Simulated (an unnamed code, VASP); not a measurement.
One calculation of TiAl3, two programs

```
Ti Al
1.0
     4.20781    0.14368    0.02335
     0.14368    3.91721   -0.11297
     0.02335   -0.11297    3.85207
Ti Al
1 3
Direct
  0.03027 0.01904 0.95038
  0.50022 0.53751 0.03571
  0.47720 0.98362 0.54422
  0.99231 0.45983 0.46969
```

Change from the starting cell: all atoms moved at random (sigma 0.15 Å a component), cell strained at random (sigma 0.03).

Alike in both runs: task single point; functional r2SCAN; k mesh 12 × 12 × 12; occupations gaussian, width 0.15 eV; no spin polarisation.

|  | VASP | unnamed code |
| --- | --- | --- |
| version | VASP 6.6.1 | unnamed code |
| potentials or method | VASP PAW PBE potentials, release 64 (Ti_sv, Al) | scalar-relativistic, plane waves, PAW |
| plane-wave cutoff (eV) | 520 | 500 |
| valence electrons in the cell | 21 | 21 |

VASP gave:

```
gap on the k mesh at the Fermi level (eV)                     : none
pressure (GPa)                                                : 4.2
traceless stress, the component that is largest in VASP (GPa) : 6.05
rms of the force components (eV/Å)                            : 1.296
```

Problem. Estimate the unnamed code's values.

Solution. gap on the k mesh at the Fermi level (eV): none; pressure (GPa): 4.3; traceless stress, the component that is largest in VASP (GPa): 6.05; rms of the force components (eV/Å): 1.292.

VASP's potentials were made for PBE, not for r2SCAN. Atom by atom the forces differ by 0.007 eV/Å (rms over components). A gap of «none» marks a metal or a gap that the smearing closes.

Run times:

- unnamed code: 59 s of wall time on 2 threads of an Intel Xeon Platinum 8488C (Sapphire Rapids), started by `dft run input.yaml --threads 2 --pin off --max-ram 5120MiB --backend cpu --events-out ev --progress --plain --runs-dir out`.

Each run was timed once on a host shared with other jobs, which can slow it. A run may also have computed things that aren't shown. The unnamed code was a development build.
